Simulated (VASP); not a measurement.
Here is a VASP 6.6.1 calculation.

The input INCAR:

```
  ALGO = Normal
  EDIFF = 1E-7
  EDIFFG = -0.01
  ENCUT = 600
  GGA = PE
  IBRION = 2
  ISIF = 3
  ISMEAR = 0
  LASPH = T
  LCHARG = F
  LREAL = F
  LWAVE = F
  NELM = 60
  NSW = 80
  PREC = Accurate
  SIGMA = 0.05
```

Contents of KPOINTS:

```
k-points
0
Gamma
  8 8 4
```

The input POSCAR:

```
BiTe
1.0
    4.9072556816      0.0000000000      0.0000000000
   -2.4536278408      4.2498080831      0.0000000000
    0.0000000000      0.0000000000      8.0369517999
Bi Te
2 2
Direct
    0.6666666667      0.3333333333      0.0000000000
    0.3333333333      0.6666666667      0.5000000000
    0.6666666667      0.3333333333      0.6252000000
    0.3333333333      0.6666666667      0.1252000000
```

Potentials or basis: VASP PAW PBE potentials, release 64 (Bi_d, Te).

Command:

```sh
$ cat potpaw_PBE.64/Bi_d/POTCAR potpaw_PBE.64/Te/POTCAR > POTCAR
$ mpirun -np 1 vasp_std > vasp.out
```

Problem. What does it give for the relaxed volume?

Solution. 50.24 Å³/atom.

Problem. Predict the band gap on the k mesh.

Solution. Zero (bands 21 and 22 overlap by 1.15 eV).

Final structure:
```cif
data_structure
_symmetry_space_group_name_H-M 'P 1'
_symmetry_Int_Tables_number 1
_cell_length_a 4.8145
_cell_length_b 4.8145
_cell_length_c 10.0111
_cell_angle_alpha 90.000
_cell_angle_beta 90.000
_cell_angle_gamma 120.000
_cell_volume 200.96
loop_
_atom_site_label
_atom_site_type_symbol
_atom_site_fract_x
_atom_site_fract_y
_atom_site_fract_z
_atom_site_occupancy
Bi1 Bi 0.66667 0.33333 0.00144 1
Bi2 Bi 0.33333 0.66667 0.50144 1
Te1 Te 0.66667 0.33333 0.62376 1
Te2 Te 0.33333 0.66667 0.12376 1
```

Caveat: the volume moved by over 15 % at a fixed basis, so the end points are rough; spin-orbit coupling is left out, which moves the levels of the heavy elements; this functional lacks dispersion, which binds layers or chains, so the pressure and a relaxed spacing across them are unreliable.

Timing: the PBE cell relaxation behind this (4 atoms in its input) took 57 min on one MPI rank of Intel Xeon 8259CL. The host was shared with other jobs, which can slow a run.
